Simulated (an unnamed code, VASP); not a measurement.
Two plane-wave programs on CsPbBr3

INCAR

```
PREC = Accurate
ENCUT = 520
EDIFF = 1E-7
ISMEAR = -1
SIGMA = 0.02
LREAL = F
LASPH = T
NELM = 100
ALGO = Normal
ISIF = 2
LWAVE = F
LCHARG = F
GGA = PE
NBANDS = 30
```

Contents of KPOINTS:

```
Automatic mesh
0
Gamma
  4 4 4
```

The input POSCAR:

```
CsPbBr3
1.0
    5.7408542321      0.0000000000      0.0000000000
    0.0000000000      5.9429132838      0.0000000000
    0.0000000000      0.0000000000      5.9429132838
Cs Pb Br
1 1 3
Direct
    0.0000000000      0.0000000000      0.0000000000
    0.5000000000      0.5000000000      0.5000000000
    0.0000000000      0.5000000000      0.5000000000
    0.5000000000      0.0000000000      0.5000000000
    0.5000000000      0.5000000000      0.0000000000
```

Input for the unnamed code:

```yaml
crystal:
  lattice:
    - [5.7408542321, 0.0, 0.0]
    - [0.0, 5.9429132838, 0.0]
    - [0.0, 0.0, 5.9429132838]
  atoms:
    - { symbol: Cs, position: [0.0, 0.0, 0.0] }
    - { symbol: Pb, position: [0.5, 0.5, 0.5] }
    - { symbol: Br, position: [0.0, 0.5, 0.5] }
    - { symbol: Br, position: [0.5, 0.0, 0.5] }
    - { symbol: Br, position: [0.5, 0.5, 0.0] }
kpoints:
  mp_grid: { grid: [4, 4, 4] }
  band_path:
    path: [[0.0, 0.0, 0.0], [0.0, 0.5, 0.0], [0.5, 0.5, 0.0], [0.5, 0.5, 0.5]]
    npoints: 1
hamiltonian:
  xc: pbe
scf:
  occupations: { method: fermi_dirac, width: 0.02 }
  n_extra_bands: 5
output:
  forces: true
  stress: true
  eigenvalues: true
```

Change from the starting cell: uniaxial_x strain -3.4%.

Alike in both runs: task single point; functional PBE; k mesh 4 × 4 × 4; occupations fermi-dirac, width 0.02 eV; no spin polarisation.

|  | VASP | unnamed code |
| --- | --- | --- |
| version | VASP 6.6.1 | unnamed code |
| potentials or method | VASP PAW PBE potentials, release 64 (Cs_sv, Pb_d, Br) | plane waves, PAW |
| plane-wave cutoff (eV) | 520 | 420 |
| valence electrons in the cell | 44 | 44 |

|  | VASP | unnamed code | unnamed code less VASP |
| --- | --- | --- | --- |
| gap on the k mesh at the Fermi level (eV) | 1.44 | 1.43 | -0.005 |
| pressure (GPa) | 1.6 | 1.6 | +0.01 |
| traceless stress, the component that is largest in VASP (GPa) | 1.20 | 1.20 | -0.002 |

With one functional, cell and mesh, what is left measures potentials, basis and numerics.

Neither program's run includes spin-orbit coupling.

Cost of the runs:

|  | unnamed code | VASP |
| --- | --- | --- |
| wall time | 2.5 s | not given |
| run on | 4 threads | 1 core |
| processor | Arm Neoverse V1 | Intel Xeon 8259CL |
| launch command | `dft run input.yaml --threads 4 --pin off --max-ram 4608MiB --backend cpu --events-out ev --progress --plain --runs-dir out` | `mpirun -np 1 vasp_std > vasp.out` |

Each run was timed once on a shared host, so it is rough. A run may also have computed things that aren't shown. The unnamed code was a development build.
